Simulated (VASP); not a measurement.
Wanted: the native input for a VASP 6.6.1 run.

```
Task                   : single point
Functional             : PBEsol
Potentials or basis    : VASP PAW PBE potentials, release 64 (Nb_sv, Y_sv, N)
Cutoff                 : 520 eV
k mesh                 : 3 × 3 × 3
Occupations            : gaussian, width 0.05 eV
Spin                   : collinear spin
Starting moments       : [1.0, 0.0, 0.0, 0.0, 0.0, 0.0, 0.0, 0.0, 0.0, 0.0, 0.0, 0.0, 0.0, 0.0, 0.0, 0.0] μB
Fixed moment           : 1 μB
Hubbard terms          : Nb d U = 2.0 eV
Dipole correction      : no
Further INCAR settings : LREAL = Auto; ALGO = Normal; EDIFF = 1e-06; NBANDS = 83
```

The structure of Y7NbN8 lies in POSCAR:

```
Y7NbN8
1.0
    0.0000000000      4.8935000000      4.8935000000
    4.8935000000      0.0000000000      4.8935000000
    4.8935000000      4.8935000000      0.0000000000
Nb Y N
1 7 8
Direct
    0.2581760925      0.2265717619      0.2576538495
    0.2459013437      0.2555726059      0.7493080406
    0.2493688379      0.7485665575      0.2493472485
    0.2493567502      0.7485699644      0.7528019628
    0.7495799517      0.2554624979      0.2457730494
    0.7495802021      0.2554601932      0.7492758200
    0.7530915186      0.7485243615      0.2492299454
    0.7512697875      0.7474334580      0.7507333629
    0.0007369118      0.9983770403      0.0004870787
    0.0237120374      0.0191800907      0.4785773100
    0.0051380494      0.4941503003      0.0049526694
    0.0051151760      0.4942137322      0.4958582265
    0.4788365201      0.0191671525      0.0234933037
    0.4788808134      0.0191421432      0.4785907344
    0.4960186923      0.4940947668      0.0049885593
    0.5012865240      0.4967830337      0.5009924279
```

One way to write it, as run:

INCAR

```
PREC = Accurate ; ENCUT = 520
EDIFF = 1E-6 ; ISMEAR = 0
SIGMA = 0.05 ; LREAL = Auto
LASPH = True ; NELM = 150
ALGO = Normal ; ISIF = 2
LWAVE = False ; LCHARG = False
ISPIN = 2 ; MAGMOM = 1 0 0 0 0 0 0 0 0 0 0 0 0 0 0 0
LORBIT = 11 ; NUPDOWN = 1.0
LMAXMIX = 4 ; LDAU = True
LDAUTYPE = 2 ; LDAUL = 2 -1 -1
LDAUU = 2 0 0 ; LDAUJ = 0 0 0
LDAUPRINT = 1 ; GGA = PS
NBANDS = 83
```

KPOINTS

```
Automatic mesh
0
Gamma
  3 3 3
```

Potentials or basis: VASP PAW PBE potentials, release 64 (Nb_sv, Y_sv, N).

Run with:

```bash
$ cat potpaw_PBE.64/Nb_sv/POTCAR potpaw_PBE.64/Y_sv/POTCAR potpaw_PBE.64/N/POTCAR > POTCAR
$ mpirun -np 1 vasp_std > vasp.out
```

Results of the run:

```json
{
 "Pressure": "-11.0 GPa",
 "Largest force": "0.240 eV/Å",
 "Net moment": "1.00 μB per cell",
 "Site moments": "Nb +0.31; Y +0.04, +0.10 (each value once); N +0.00, +0.01 (each value once) μB",
 "Valence electrons inside the program's atomic spheres": "Nb 10.21; Y 9.88, 9.89, 9.66 (each value once); N 3.63, 3.62, 3.61 (each value once)"
}
```

Caveat: the k points lie up to 0.37 Å⁻¹ apart; the PAW data sets were made with another functional, which shifts forces and pressure a little; the total moment is fixed, so each spin has its own Fermi level and the state may be an excited one.

Run time: 42 min on 1 thread of Oxide Virtual Turin-like Processor, on a shared host, peak memory 0.69 GiB.
